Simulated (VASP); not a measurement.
# GaN (Pmc2_1) in VASP: single point with LDA

Aim: the single point of GaN with LDA.

All numbers are computed with VASP 6.6.1; they aren't measurements. Logs are shortened: lines on timing, memory, paths and dates and some standing lists are left out, and cuts for length are marked.

## Step 1: The cell of the first run

Symmetry: Pmc2_1, No. 26, orthorhombic system. Conventional cell: a = 3.152 Å, b = 5.459 Å, c = 5.138 Å, α = 90.00°, β = 90.00°, γ = 90.00°. Ga (site symmetry m) has 4 N at 1.91 to 2.01 Å within 2.5 Å. Ga (site symmetry m) has 4 N at 1.84 to 1.98 Å within 2.4 Å. N (site symmetry m) has 4 Ga at 1.92 to 2.01 Å within 2.5 Å. Within 2.4 Å of N (site symmetry m) lie 4 Ga at 1.84 to 1.91 Å.

## Step 2: Single point, LDA (atoms displaced along several vibrational modes)

The input, INCAR:

```
ALGO = Normal
EDIFF = 1E-6
ENCUT = 520
ISIF = 2
ISMEAR = 0
LASPH = True
LCHARG = False
LREAL = False
LWAVE = False
NBANDS = 46
NELM = 60
PREC = Accurate
SIGMA = 0.05
```

The input, KPOINTS:

```
k-points
0
Gamma
  8 6 6
```

The input, POSCAR:

```
GaN
1.0
   -3.1515767111      0.0000000000      0.0000000000
    0.0000000000      0.0000000000     -5.1382481593
    0.0000000000     -5.4586909876      0.0000000000
Ga N
4 4
Direct
    0.5000000000      0.0040846360      0.1797154473
    0.0000000000     -0.0062400414      0.6536209809
    0.0000000000      0.4937599586      0.3463790191
    0.5000000000      0.5040846360      0.8202845527
    0.5000000000      0.6307583216      0.1685638005
    0.0000000000      0.6355494773      0.6647885655
    0.0000000000      0.1355494773      0.3352114345
    0.5000000000      0.1307583216      0.8314361995
```

Potentials or basis: VASP PAW LDA potentials, release 64 (Ga_d, N).

Started as:

```
$ cat potpaw_LDA.64/Ga_d/POTCAR potpaw_LDA.64/N/POTCAR > POTCAR
$ mpirun -np 1 vasp_std > vasp.out
```

OUTCAR:

```text
EDIFF = 1E-6
   ENCUT = 520
   ISIF = 2
   ISMEAR = 0
   LASPH = True
   LREAL = False
   NELM = 60
   PREC = Accurate

 ion  position               nearest neighbor table
   1  0.500  0.004  0.180-   7 1.91   7 1.91   5 1.92   8 2.01
   2  0.000  0.994  0.654-   6 1.84   7 1.88   8 1.98   8 1.98
   3  0.000  0.494  0.346-   7 1.84   6 1.88   5 1.98   5 1.98
   4  0.500  0.504  0.820-   6 1.91   6 1.91   8 1.92   5 2.01
   5  0.500  0.631  0.169-   1 1.92   3 1.98   3 1.98   4 2.01
   6  0.000  0.636  0.665-   2 1.84   3 1.88   4 1.91   4 1.91
   7  0.000  0.136  0.335-   3 1.84   2 1.88   1 1.91   1 1.91
   8  0.500  0.131  0.831-   4 1.92   2 1.98   2 1.98   1 2.01

  LATTYP: Found a simple orthorhombic cell.
 ALAT       =     3.1515767111
 B/A-ratio  =     1.6303738193
 C/A-ratio  =     1.7320508076

  Lattice vectors:

 A1 = (  -3.1515767111,   0.0000000000,   0.0000000000)
 A2 = (   0.0000000000,   0.0000000000,  -5.1382481593)
 A3 = (   0.0000000000,  -5.4586909876,   0.0000000000)

Analysis of symmetry for initial positions (statically):
=====================================================================
 Subroutine PRICEL returns:
 Original cell was already a primitive cell.

 Routine SETGRP: Setting up the symmetry group for a
 simple orthorhombic supercell.

 Subroutine GETGRP returns: Found  4 space group operations
 (whereof  2 operations were pure point group operations)
 out of a pool of  8 trial point group operations.

The static configuration has the point symmetry C_1h.
 The point group associated with its full space group is C_2v.

Analysis of symmetry for dynamics (positions and initial velocities):
=====================================================================
 Subroutine PRICEL returns:
 Original cell was already a primitive cell.

 Routine SETGRP: Setting up the symmetry group for a
 simple orthorhombic supercell.

 Subroutine GETGRP returns: Found  4 space group operations
 (whereof  2 operations were pure point group operations)
 out of a pool of  8 trial point group operations.

The dynamic configuration has the point symmetry C_1h.
 The point group associated with its full space group is C_2v.

 Subroutine INISYM returns: Found  4 space group operations
 (whereof  2 operations are pure point group operations),
 and found     1 'primitive' translations

----------------------------------------------------------------------------------------

                                     Primitive cell

  volume of cell :      88.3958

  direct lattice vectors                    reciprocal lattice vectors
    -3.151576711  0.000000000  0.000000000    -0.317301494  0.000000000  0.000000000
     0.000000000  0.000000000 -5.138248159     0.000000000  0.000000000 -0.194618860
     0.000000000 -5.458690988  0.000000000     0.000000000 -0.183194103  0.000000000

  length of vectors
     3.151576711  5.138248159  5.458690988     0.317301494  0.194618860  0.183194103

  position of ions in fractional coordinates (direct lattice)
     0.500000000  0.004084636  0.179715447
     0.000000000  0.993759959  0.653620981
     0.000000000  0.493759959  0.346379019
     0.500000000  0.504084636  0.820284553
     0.500000000  0.630758322  0.168563801
     0.000000000  0.635549477  0.664788565
     0.000000000  0.135549477  0.335211435
     0.500000000  0.130758322  0.831436199

  ion indices of the primitive-cell ions
   primitive index   ion index
                 1           1
                 2           2
                 3           3
                 4           4
                 5           5
                 6           6
                 7           7
                 8           8

----------------------------------------------------------------------------------------

 KPOINTS: k-points

Automatic generation of k-mesh.
 Grid dimensions read from file:
 generate k-points for:    8    6    6

 Generating k-lattice:

  Cartesian coordinates                     Fractional coordinates (reciprocal lattice)
    -0.039662687  0.000000000  0.000000000     0.125000000  0.000000000  0.000000000
     0.000000000  0.000000000 -0.032436477     0.000000000  0.166666667  0.000000000
     0.000000000 -0.030532351  0.000000000     0.000000000  0.000000000  0.166666667

  Length of vectors
     0.039662687  0.032436477  0.030532351

  Shift w.r.t. Gamma in fractional coordinates (k-lattice)
     0.000000000  0.000000000  0.000000000

 Subroutine IBZKPT returns following result:
 ===========================================

 Found     80 irreducible k-points:

 Following reciprocal coordinates:
            Coordinates               Weight
  0.000000  0.000000  0.000000      1.000000
  0.125000  0.000000  0.000000      2.000000
  0.250000  0.000000  0.000000      2.000000
  0.375000  0.000000  0.000000      2.000000
  0.500000  0.000000  0.000000      1.000000
  0.000000  0.166667  0.000000      2.000000
[... 16 lines left out ...]
  0.250000  0.000000  0.166667      4.000000
  0.375000  0.000000  0.166667      4.000000
 [... further k-points ...]
   k-points           NKPTS =     80   k-points in BZ     NKDIM =     80   number of bands    NBANDS=     46
   number of dos      NEDOS =    301   number of ions     NIONS =      8
   total plane-waves  NPLWV =  40320
   dimension x,y,z NGX =    24 NGY =   40 NGZ =   42
   dimension x,y,z NGXF=    48 NGYF=   80 NGZF=   84
   ions per type =               4   4
   NGX,Y,Z   is equivalent  to a cutoff of  12.66, 12.94, 12.79 a.u.
   NGXF,Y,Z  is equivalent  to a cutoff of  25.32, 25.88, 25.58 a.u.
 SYSTEM =  unknown system
   PREC   = accura    normal or accurate (medium, high low for compatibility)
   ISTART =      0    job   : 0-new  1-cont  2-samecut
   ICHARG =      2    charge: 1-file 2-atom 10-const
   ISPIN  =      1    spin polarized calculation?
   LNONCOLLINEAR =      F non collinear calculations
   LSORBIT =      F    spin-orbit coupling
   LASPH  =      T    aspherical Exc in radial PAW
   ENCUT  =  520.0 eV  38.22 Ry    6.18 a.u.   5.86  9.55 10.15*2*pi/ulx,y,z
   NELM   =     60;   NELMIN=  2; NELMDL= -5     # of ELM steps
   EDIFF  = 0.1E-05   stopping-criterion for ELM
   LREAL  =      F    real-space projection
   EDIFFG = 0.1E-04   stopping-criterion for IOM
   NSW    =      0    number of steps for IOM
   IBRION =     -1    ionic relax: 0-MD 1-quasi-New 2-CG
   NFREE  =      0    steps in history (QN), initial steepest desc. (CG)
   ISIF   =      2    stress and relaxation
   ISYM   =      2    0-nonsym 1-usesym 2-fastsym
   POTIM  = 0.5000    time-step for ionic-motion
   TEBEG  =    0.0;   TEEND  =   0.0 temperature during run
   PSTRESS=    0.0 pullay stress
   NELECT =      72.0000    total number of electrons
   NUPDOWN=      -1.0000    fix difference up-down
   EMIN   =  10.00;   EMAX   =-10.00  energy-range for DOS
   EFERMI =   0.00;   METHOD = LEGACY
   ISMEAR =     0;   SIGMA  =   0.05  broadening in eV -4-tet -1-fermi 0-gaus
   EFERMI_NEDOS =   21; number of points for ismear=-14 and -15
   IALGO  =     38    algorithm
   IMIX   =      4    mixing-type and parameters
     AMIX     =   0.40;   BMIX     =  1.00
     AMIX_MAG =   1.60;   BMIX_MAG =  1.00
  volume/ion in A,a.u.               =      11.05        74.57
  Fermi-wavevector in a.u.,A,eV,Ry     =   1.528886  2.889176 31.803525  2.337493
  Thomas-Fermi vector in A             =   2.636583
   LORBIT       =      0    0 simple, 1 ext, 2 COOP (PROOUT), +10 PAW based schemes
   GGA     = CA    functional components
   LHFCALC =     F    Hartree Fock is set to
   AEXX    =    0.0000 exact exchange contribution
   IVDW    =     0    specifies the selected vdW correction
   LEPSILON=     F    determine dielectric tensor
   LRPA    =     F    only Hartree local field effects (RPA)
 non-spin polarized calculation
 Gauss-broadening in eV      SIGMA  =   0.05
  energy-cutoff  :      520.00
  volume of cell :       88.40
 maximum number of plane-waves:      2408
 NGX is ok and might be reduce to    24

 number of electron      71.9999962 magnetization

 Free energy of the ion-electron system (eV)
  ---------------------------------------------------
  ext. energy  EPLUGINS =         0.00000000
  ---------------------------------------------------
  free energy    TOTEN  =       -55.43759766 eV

  energy without entropy =      -55.43759766  energy(sigma->0) =      -55.43759766

 E-fermi :   5.8338     XC(G=0): -12.2990

 val. band max:        5.5646094172   @ k =   0.0000   0.0000   0.0000
 cond. band min:       7.5370194541   @ k =   0.0000   0.0000   0.0000
 fundamental gap:      1.9724100369
 Fermi energy:         5.8338082809

 k-point     1 :       0.0000    0.0000    0.0000
  band No.  band energies     occupation
      1     -10.9216      2.00000
      2     -10.1736      2.00000
      3      -9.4235      2.00000
      4      -9.3571      2.00000
      5      -8.2225      2.00000
      6      -8.1870      2.00000
[... 38 lines left out ...]
     45      15.3662      0.00000
     46      15.5022      0.00000

 k-point     2 :       0.1250    0.0000    0.0000
  band No.  band energies     occupation
      1     -10.8160      2.00000
      2     -10.1382      2.00000
      3      -9.4107      2.00000
      4      -9.3338      2.00000
      5      -8.2031      2.00000
      6      -8.1772      2.00000
[... 38 lines left out ...]
     45      15.2115      0.00000
     46      15.7284      0.00000

 k-point     3 :       0.2500    0.0000    0.0000
  band No.  band energies     occupation
      1     -10.5617      2.00000
      2     -10.0593      2.00000
      3      -9.3761      2.00000
      4      -9.2869      2.00000
      5      -8.1912      2.00000
      6      -8.1622      2.00000
[... 38 lines left out ...]
     45      15.1577      0.00000
     46      15.5540      0.00000

 k-point     4 :       0.3750    0.0000    0.0000
  band No.  band energies     occupation
      1     -10.3223      2.00000
      2      -9.9909      2.00000
      3      -9.3350      2.00000
      4      -9.2531      2.00000
      5      -8.1907      2.00000
      6      -8.1348      2.00000
[... 920 lines left out ...]
     45      15.1710      0.00000
     46      15.8411      0.00000

 k-point    23 :       0.2500    0.0000    0.1667
  band No.  band energies     occupation
      1     -10.5304      2.00000
      2     -10.0653      2.00000
      3      -9.3807      2.00000
      4      -9.2839      2.00000
      5      -8.1855      2.00000
      6      -8.1600      2.00000
[... 38 lines left out ...]
     45      15.0877      0.00000
     46      15.6412      0.00000

 k-point    24 :       0.3750    0.0000    0.1667
  band No.  band energies     occupation
      1     -10.3138      2.00000
      2      -9.9915      2.00000
      3      -9.3426      2.00000
      4      -9.2503      2.00000
      5      -8.1812      2.00000
      6      -8.1319      2.00000
[... 38 lines left out ...]
     45      15.1165      0.00000
     46      15.3539      0.00000

 [... further k-points ...]

------------------------ aborting loop because EDIFF is reached ----------------------------------------

  FORCE on cell =-STRESS in cart. coord.  units (eV):
  Direction    XX          YY          ZZ          XY          YZ          ZX
  --------------------------------------------------------------------------------------
  -------------------------------------------------------------------------------------
  Total       -0.0827328     -0.0978954      4.0902993      0.0000000      0.0000000      0.0000000
  in kB       -1.4995356     -1.7743580     74.1368616      0.0000000      0.0000000      0.0000000
  external PRESSURE =      23.6209893 kB  Pullay stress =       0.0000000 kB

 VOLUME and BASIS-vectors are now :
 -----------------------------------------------------------------------------
  energy-cutoff  :      520.00
  volume of cell :       88.40
      direct lattice vectors                 reciprocal lattice vectors
    -3.151576711  0.000000000  0.000000000    -0.317301494  0.000000000  0.000000000
     0.000000000  0.000000000 -5.138248159     0.000000000  0.000000000 -0.194618860
     0.000000000 -5.458690988  0.000000000     0.000000000 -0.183194103  0.000000000

 POSITION                                       TOTAL-FORCE (eV/Angst)
 -----------------------------------------------------------------------------------
     -1.57579     -0.98101     -0.02099         0.000000      1.676790      0.071661
      0.00000     -3.56791     -5.10619         0.000000     -1.795928     -1.612064
      0.00000     -1.89078     -2.53706         0.000000      1.795928     -1.612064
     -1.57579     -4.47768     -2.59011         0.000000     -1.676790      0.071661
     -1.57579     -0.92014     -3.24099         0.000000     -0.077113      0.544737
      0.00000     -3.62888     -3.26561         0.000000     -0.150166      0.995666
      0.00000     -1.82982     -0.69649         0.000000      0.150166      0.995666
     -1.57579     -4.53855     -0.67187         0.000000      0.077113      0.544737
 -----------------------------------------------------------------------------------
    total drift:                               -0.000000      0.000003     -0.000054

  FREE ENERGIE OF THE ION-ELECTRON SYSTEM (eV)
  ---------------------------------------------------
  free  energy   TOTEN  =       -55.4375976643 eV

  energy  without entropy=      -55.4375976643  energy(sigma->0) =      -55.43759766
```

Run time: 4 min. Hardware: 1 thread of Intel Xeon Platinum 8259CL at 2.50GHz (Skylake/Cascade Lake), shared host; peak memory 0.33 GiB.

What came out:

```yaml
Free_energy: -55.4376 eV
Pressure: 2.4 GPa
Largest_force: 2.413 eV/Å
Band_gap_on_the_k_mesh: 1.97 eV
```

Forces in eV/Å, atoms in the order of the input:
```
Ga   0.000  1.677  0.072
Ga   0.000 -1.796 -1.612
Ga   0.000  1.796 -1.612
Ga   0.000 -1.677  0.072
N    0.000 -0.077  0.545
N    0.000 -0.150  0.996
N    0.000  0.150  0.996
N    0.000  0.077  0.545
```

Levels at points of the mesh, in eV from the valence-band top:
| k point | band 34 | band 35 | band 36 | band 37 | band 38 | band 39 |
| --- | --- | --- | --- | --- | --- | --- |
| (0.00, 0.00, 0.00) | -0.30 | -0.05 | 0.00 | 1.97 | 4.31 | 4.93 |
| (0.50, 0.00, 0.00) | -2.17 | -2.08 | -1.99 | 4.84 | 5.67 | 6.48 |
| (0.00, 0.50, 0.00) | -0.63 | -0.53 | -0.53 | 4.04 | 4.04 | 4.42 |
| (0.50, 0.50, 0.00) | -2.22 | -1.67 | -1.67 | 5.45 | 5.45 | 5.96 |
| (0.00, 0.00, 0.50) | -0.91 | -0.58 | -0.30 | 4.08 | 4.48 | 5.87 |
| (0.50, 0.00, 0.50) | -2.44 | -1.12 | -0.89 | 4.52 | 5.17 | 5.27 |
| (0.00, 0.50, 0.50) | -1.90 | -0.96 | -0.96 | 4.83 | 4.83 | 5.40 |
| (0.50, 0.50, 0.50) | -2.08 | -1.78 | -1.78 | 3.84 | 3.84 | 4.54 |

Caveat: the cell differs from its parent crystal (atoms displaced along several vibrational modes); the stress differs along the axes, from -0 to 7 GPa; forces of over 1 eV/Å act on the atoms, so gaps and moduli don't describe the material at rest.
